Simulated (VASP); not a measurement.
# YSi2 (P1) in VASP: further runs

The runs below take YSi2 through single point, with LDA.

Program: VASP 6.6.1. These are calculated values, not measurements. Logs are shortened: lines on timing, memory, paths and dates and some standing lists are left out, and cuts for length are marked.

## (1) The cell of the first run

The typed cell holds 3 atoms: a = 3.850 Å, b = 3.850 Å, c = 4.140 Å, α = 90.00°, β = 90.00°, γ = 120.00°.

## (2) Single point, LDA

INCAR reads:

```
SYSTEM = YSi2
PREC     = Accurate       ! precision mode
ENCUT    = 520            ! plane-wave cutoff, eV
EDIFF    = 1E-6           ! SCF threshold, eV
ISMEAR   = 1              ! smearing method
SIGMA    = 0.1            ! smearing width, eV
LREAL    = .False.        ! projectors in reciprocal space
LASPH    = .True.         ! aspherical terms in the spheres
NELM     = 100            ! most SCF steps
ALGO     = Normal         ! electronic algorithm
ISIF     = 2              ! what is computed and relaxed
LWAVE    = .False.        ! write WAVECAR
LCHARG   = .False.        ! write CHGCAR
NBANDS   = 16             ! bands
```

KPOINTS reads:

```
regular mesh
0
Gamma
  6 6 5
  0 0 0
```

POSCAR reads:

```
YSi2
1.0
    3.8500000000      0.0000000000      0.0000000000
   -1.9250000000      3.3342000000      0.0000000000
    0.0000000000      0.0000000000      4.1400000000
Y Si
1 2
Direct
    0.9952300000      0.9995800000      0.9999400000
    0.3346200000      0.6846300000      0.5196747343
    0.6585000000      0.3270400000      0.4952000000
```

Potentials or basis: VASP PAW LDA potentials, release 64 (Y_sv, Si).

Launch:

```sh
> cat potpaw_LDA.64/Y_sv/POTCAR potpaw_LDA.64/Si/POTCAR > POTCAR
> mpirun -np 1 vasp_std > vasp.out
```

OUTCAR:

```text
SYSTEM = YSi2
   PREC = Accurate
   ENCUT = 520
   EDIFF = 1E-6
   ISMEAR = 1
   LREAL = .False.
   LASPH = .True.
   NELM = 100
   ISIF = 2

 ion  position               nearest neighbor table
   1  0.995  1.000  1.000-   2 2.95   2 2.97   3 3.02   3 3.02   2 3.03   3 3.04   3 3.04   3 3.04
                             2 3.06   3 3.07   2 3.08   2 3.14
   2  0.335  0.685  0.520-   3 2.14   3 2.26   3 2.28   1 2.95   1 2.97   1 3.03   1 3.06   1 3.08
                             1 3.14
   3  0.658  0.327  0.495-   2 2.14   2 2.26   2 2.28   1 3.02   1 3.02   1 3.04   1 3.04   1 3.04
                             1 3.07

  LATTYP: Found a hexagonal cell.
 ALAT       =     3.8500000000
 C/A-ratio  =     1.0753246753

  Lattice vectors:

 A1 = (   3.8500000000,   0.0000000000,   0.0000000000)
 A2 = (  -1.9250000000,   3.3342000000,   0.0000000000)
 A3 = (   0.0000000000,   0.0000000000,   4.1400000000)

Analysis of symmetry for initial positions (statically):
=====================================================================
 Subroutine PRICEL returns:
 Original cell was already a primitive cell.

 Routine SETGRP: Setting up the symmetry group for a
 hexagonal supercell.

 Subroutine GETGRP returns: Found  1 space group operations
 (whereof  1 operations were pure point group operations)
 out of a pool of 24 trial point group operations.

The static configuration has the point symmetry C_1 .

Analysis of symmetry for dynamics (positions and initial velocities):
=====================================================================
 Subroutine PRICEL returns:
 Original cell was already a primitive cell.

 Routine SETGRP: Setting up the symmetry group for a
 hexagonal supercell.

 Subroutine GETGRP returns: Found  1 space group operations
 (whereof  1 operations were pure point group operations)
 out of a pool of 24 trial point group operations.

The dynamic configuration has the point symmetry C_1 .

 Subroutine INISYM returns: Found  1 space group operations
 (whereof  1 operations are pure point group operations),
 and found     1 'primitive' translations

----------------------------------------------------------------------------------------

                                     Primitive cell

  volume of cell :      53.1438

  direct lattice vectors                    reciprocal lattice vectors
     3.850000000  0.000000000  0.000000000     0.259740260  0.149961010  0.000000000
    -1.925000000  3.334200000  0.000000000     0.000000000  0.299922020  0.000000000
     0.000000000  0.000000000  4.140000000     0.000000000  0.000000000  0.241545894

  length of vectors
     3.850000000  3.850001901  4.140000000     0.299922168  0.299922020  0.241545894

  position of ions in fractional coordinates (direct lattice)
     0.995230000  0.999580000  0.999940000
     0.334620000  0.684630000  0.519674734
     0.658500000  0.327040000  0.495200000

  ion indices of the primitive-cell ions
   primitive index   ion index
                 1           1
                 2           2
                 3           3

----------------------------------------------------------------------------------------

 KPOINTS: regular mesh

Automatic generation of k-mesh.
 Grid dimensions read from file:
 generate k-points for:    6    6    5

 Generating k-lattice:

  Cartesian coordinates                     Fractional coordinates (reciprocal lattice)
     0.043290043  0.024993502  0.000000000     0.166666667  0.000000000  0.000000000
     0.000000000  0.049987003  0.000000000     0.000000000  0.166666667  0.000000000
     0.000000000  0.000000000  0.048309179     0.000000000  0.000000000  0.200000000

  Length of vectors
     0.049987028  0.049987003  0.048309179

  Shift w.r.t. Gamma in fractional coordinates (k-lattice)
     0.000000000  0.000000000  0.000000000

 Subroutine IBZKPT returns following result:
 ===========================================

 Found     92 irreducible k-points:

 Following reciprocal coordinates:
            Coordinates               Weight
  0.000000  0.000000  0.000000      1.000000
  0.166667  0.000000  0.000000      2.000000
  0.000000  0.166667  0.000000      2.000000
 -0.166667  0.166667  0.000000      2.000000
  0.333333  0.000000  0.000000      2.000000
  0.000000  0.333333  0.000000      2.000000
[... 16 lines left out ...]
  0.000000  0.166667  0.200000      2.000000
 -0.166667  0.166667  0.200000      2.000000
 [... further k-points ...]
   k-points           NKPTS =     92   k-points in BZ     NKDIM =     92   number of bands    NBANDS=     16
   number of dos      NEDOS =    301   number of ions     NIONS =      3
   total plane-waves  NPLWV =  28800
   dimension x,y,z NGX =    30 NGY =   30 NGZ =   32
   dimension x,y,z NGXF=    60 NGYF=   60 NGZF=   64
   ions per type =               1   2
   NGX,Y,Z   is equivalent  to a cutoff of  12.95, 12.95, 12.85 a.u.
   NGXF,Y,Z  is equivalent  to a cutoff of  25.91, 25.91, 25.70 a.u.
 SYSTEM =  YSi2
   PREC   = accura    normal or accurate (medium, high low for compatibility)
   ISTART =      0    job   : 0-new  1-cont  2-samecut
   ICHARG =      2    charge: 1-file 2-atom 10-const
   ISPIN  =      1    spin polarized calculation?
   LNONCOLLINEAR =      F non collinear calculations
   LSORBIT =      F    spin-orbit coupling
   LASPH  =      T    aspherical Exc in radial PAW
   ENCUT  =  520.0 eV  38.22 Ry    6.18 a.u.   7.16  7.16  7.70*2*pi/ulx,y,z
   NELM   =    100;   NELMIN=  2; NELMDL= -5     # of ELM steps
   EDIFF  = 0.1E-05   stopping-criterion for ELM
   LREAL  =      F    real-space projection
   EDIFFG = 0.1E-04   stopping-criterion for IOM
   NSW    =      0    number of steps for IOM
   IBRION =     -1    ionic relax: 0-MD 1-quasi-New 2-CG
   NFREE  =      0    steps in history (QN), initial steepest desc. (CG)
   ISIF   =      2    stress and relaxation
   ISYM   =      2    0-nonsym 1-usesym 2-fastsym
   POTIM  = 0.5000    time-step for ionic-motion
   TEBEG  =    0.0;   TEEND  =   0.0 temperature during run
   PSTRESS=    0.0 pullay stress
   NELECT =      19.0000    total number of electrons
   NUPDOWN=      -1.0000    fix difference up-down
   EMIN   =  10.00;   EMAX   =-10.00  energy-range for DOS
   EFERMI =   0.00;   METHOD = LEGACY
   ISMEAR =     1;   SIGMA  =   0.10  broadening in eV -4-tet -1-fermi 0-gaus
   EFERMI_NEDOS =   21; number of points for ismear=-14 and -15
   IALGO  =     38    algorithm
   IMIX   =      4    mixing-type and parameters
     AMIX     =   0.40;   BMIX     =  1.00
     AMIX_MAG =   1.60;   BMIX_MAG =  1.00
  volume/ion in A,a.u.               =      17.71       119.54
  Fermi-wavevector in a.u.,A,eV,Ry     =   1.161917  2.195705 18.368562  1.350051
  Thomas-Fermi vector in A             =   2.298484
   LORBIT       =      0    0 simple, 1 ext, 2 COOP (PROOUT), +10 PAW based schemes
   GGA     = CA    functional components
   LHFCALC =     F    Hartree Fock is set to
   AEXX    =    0.0000 exact exchange contribution
   IVDW    =     0    specifies the selected vdW correction
   LEPSILON=     F    determine dielectric tensor
   LRPA    =     F    only Hartree local field effects (RPA)
 non-spin polarized calculation
 Methfessel and Paxton  Order N= 1 SIGMA  =   0.10
  energy-cutoff  :      520.00
  volume of cell :       53.14
 maximum number of plane-waves:      1443
 NGX is ok and might be reduce to    30
   NGX = 15   NGY = 15   NGZ = 15

 number of electron      19.0000000 magnetization

 Free energy of the ion-electron system (eV)
  ---------------------------------------------------
  ext. energy  EPLUGINS =         0.00000000
  ---------------------------------------------------
  free energy    TOTEN  =       -20.52794379 eV

  energy without entropy =      -20.52755955  energy(sigma->0) =      -20.52781571

 E-fermi :   7.8847     XC(G=0): -11.0161

 val. band max:        7.8830250982   @ k =  -0.3333   0.5000  -0.2000
 cond. band min:       7.8926212820   @ k =   0.5000   0.3333   0.2000
 fundamental gap:      0.0095961838
 Fermi energy:         7.8847275375

 k-point     1 :       0.0000    0.0000    0.0000
  band No.  band energies     occupation
      1     -34.6083      2.00000
      2     -14.8554      2.00000
      3     -14.6796      2.00000
      4     -14.6674      2.00000
      5      -5.1023      2.00000
      6       4.1777      2.00000
[... 8 lines left out ...]
     15      10.9810      0.00000
     16      11.1398      0.00000

 k-point     2 :       0.1667    0.0000    0.0000
  band No.  band energies     occupation
      1     -34.6032      2.00000
      2     -14.8427      2.00000
      3     -14.7526      2.00000
      4     -14.6869      2.00000
      5      -4.7172      2.00000
      6       2.7493      2.00000
[... 8 lines left out ...]
     15      10.8904      0.00000
     16      11.8763      0.00000

 k-point     3 :       0.0000    0.1667    0.0000
  band No.  band energies     occupation
      1     -34.6032      2.00000
      2     -14.8429      2.00000
      3     -14.7425      2.00000
      4     -14.6959      2.00000
      5      -4.7160      2.00000
      6       2.5568      2.00000
[... 8 lines left out ...]
     15      10.8166      0.00000
     16      11.9112      0.00000

 k-point     4 :      -0.1667    0.1667    0.0000
  band No.  band energies     occupation
      1     -34.6031      2.00000
      2     -14.8427      2.00000
      3     -14.7539      2.00000
      4     -14.6858      2.00000
      5      -4.7176      2.00000
      6       2.7915      2.00000
[... 8 lines left out ...]
     15      10.9113      0.00000
     16      11.8716      0.00000
[... 324 lines left out ...]
 k-point    22 :       0.1667    0.0000    0.2000
  band No.  band energies     occupation
      1     -34.6015      2.00000
      2     -14.8981      2.00000
      3     -14.7457      2.00000
      4     -14.6828      2.00000
      5      -4.4702      2.00000
      6       2.8524      2.00000
[... 8 lines left out ...]
     15      11.0103      0.00000
     16      11.8413      0.00000

 k-point    23 :       0.0000    0.1667    0.2000
  band No.  band energies     occupation
      1     -34.6015      2.00000
      2     -14.8986      2.00000
      3     -14.7358      2.00000
      4     -14.6916      2.00000
      5      -4.4634      2.00000
      6       2.6124      2.00000
[... 8 lines left out ...]
     15      11.0436      0.00000
     16      11.7929      0.00000

 k-point    24 :      -0.1667    0.1667    0.2000
  band No.  band energies     occupation
      1     -34.6015      2.00000
      2     -14.8982      2.00000
      3     -14.7469      2.00000
      4     -14.6817      2.00000
      5      -4.4711      2.00000
      6       2.8905      2.00000
[... 8 lines left out ...]
     15      10.9980      0.00000
     16      11.8614      0.00000

 [... further k-points ...]

------------------------ aborting loop because EDIFF is reached ----------------------------------------

  FORCE on cell =-STRESS in cart. coord.  units (eV):
  Direction    XX          YY          ZZ          XY          YZ          ZX
  --------------------------------------------------------------------------------------
  -------------------------------------------------------------------------------------
  Total        2.1804660      4.7012769     -1.3085201      0.1256042     -0.0283914     -0.0108382
  in kB       65.7365931    141.7338852    -39.4492047      3.7867087     -0.8559426     -0.3267501
  external PRESSURE =      56.0070912 kB  Pullay stress =       0.0000000 kB

 VOLUME and BASIS-vectors are now :
 -----------------------------------------------------------------------------
  energy-cutoff  :      520.00
  volume of cell :       53.14
      direct lattice vectors                 reciprocal lattice vectors
     3.850000000  0.000000000  0.000000000     0.259740260  0.149961010  0.000000000
    -1.925000000  3.334200000  0.000000000     0.000000000  0.299922020  0.000000000
     0.000000000  0.000000000  4.140000000     0.000000000  0.000000000  0.241545894

 POSITION                                       TOTAL-FORCE (eV/Angst)
 -----------------------------------------------------------------------------------
      1.90744      3.33280      4.13975        -0.031596      0.077926      0.300081
     -0.02963      2.28269      2.15145         0.138763     -1.359862     -0.109814
      1.90567      1.09042      2.05013        -0.107167      1.281936     -0.190266
 -----------------------------------------------------------------------------------
    total drift:                                0.000007     -0.000011     -0.000162

  FREE ENERGIE OF THE ION-ELECTRON SYSTEM (eV)
  ---------------------------------------------------
  free  energy   TOTEN  =       -20.5279437887 eV

  energy  without entropy=      -20.5275595545  energy(sigma->0) =      -20.52781571
```

Wall time 82 s (1 thread of Intel Xeon 8259CL, shared host); peak memory 0.22 GiB.

What came out:

```yaml
Free_energy: -20.5279 eV
Pressure: 5.6 GPa
Largest_force: 1.371 eV/Å
Band_gap_on_the_k_mesh: zero (an odd number of electrons rules out a gap without spin polarisation)
```

Forces on the atoms (eV/Å):
```
Y   -0.032  0.078  0.300
Si   0.139 -1.360 -0.110
Si  -0.107  1.282 -0.190
```

Caveat: the cell stands under pressure; forces of over 1 eV/Å act on the atoms, so gaps and moduli don't describe the material at rest.

## (3) Single point, LDA

INCAR reads:

```
PREC = Accurate
ENCUT = 520
EDIFF = 1E-6
ISMEAR = 1
SIGMA = 0.1
LREAL = F
LASPH = T
NELM = 100
ALGO = Normal
ISIF = 2
LWAVE = F
LCHARG = F
NBANDS = 16
```

KPOINTS reads:

```
Automatic mesh
0
Gamma
  6 6 5
```

POSCAR: that of step 2 with these lines changed.

```diff
@@ -9,3 +9,3 @@
     0.9952300000      0.9995800000      0.9999400000
-    0.3346200000      0.6846300000      0.5196747343
+    0.3346200000      0.6846300000      0.5119452657
     0.6585000000      0.3270400000      0.4952000000
```

Potentials or basis: VASP PAW LDA potentials, release 64 (Y_sv, Si).

Launch:

```sh
> cat potpaw_LDA.64/Y_sv/POTCAR potpaw_LDA.64/Si/POTCAR > POTCAR
> mpirun -np 1 vasp_std > vasp.out
```

It took 93 s on 1 thread of Intel Xeon 8259CL, shared host; peak memory 0.23 GiB.

Results (log left out):

| Property | Result |
| --- | --- |
| Free energy | -20.5304 eV |
| Pressure | 5.6 GPa |
| Largest force | 1.370 eV/Å |
| Band gap on the k mesh | zero (an odd number of electrons rules out a gap without spin polarisation) |

Forces on the atoms (eV/Å):
```
Y   -0.031  0.076  0.146
Si   0.139 -1.363 -0.043
Si  -0.108  1.287 -0.103
```

Stress tensor (GPa, compression positive):
```
 6.47  0.39 -0.02
 0.39 14.34 -0.07
-0.02 -0.07 -4.10
```

Levels at points of the mesh, in eV from the Fermi level:
| k point | band 5 | band 6 | band 7 | band 8 | band 9 | band 10 | band 11 | band 12 | band 13 | band 14 |
| --- | --- | --- | --- | --- | --- | --- | --- | --- | --- | --- |
| (0.00, 0.00, 0.00) | -12.99 | -3.71 | -3.25 | -3.23 | -2.13 | -0.13 | 0.78 | 1.35 | 2.26 | 2.42 |
| (0.50, 0.00, 0.00) | -10.33 | -9.17 | -4.28 | -3.50 | -2.84 | 0.35 | 1.11 | 2.03 | 2.69 | 3.51 |
| (0.00, 0.50, 0.00) | -10.08 | -9.56 | -4.11 | -3.30 | -2.72 | -0.05 | 1.05 | 1.92 | 2.80 | 3.51 |
| (0.50, 0.50, 0.00) | -10.36 | -9.10 | -4.32 | -3.53 | -2.86 | 0.41 | 1.11 | 2.06 | 2.68 | 3.51 |

Caveat: the cell stands under pressure; forces of over 1 eV/Å act on the atoms, so gaps and moduli don't describe the material at rest.
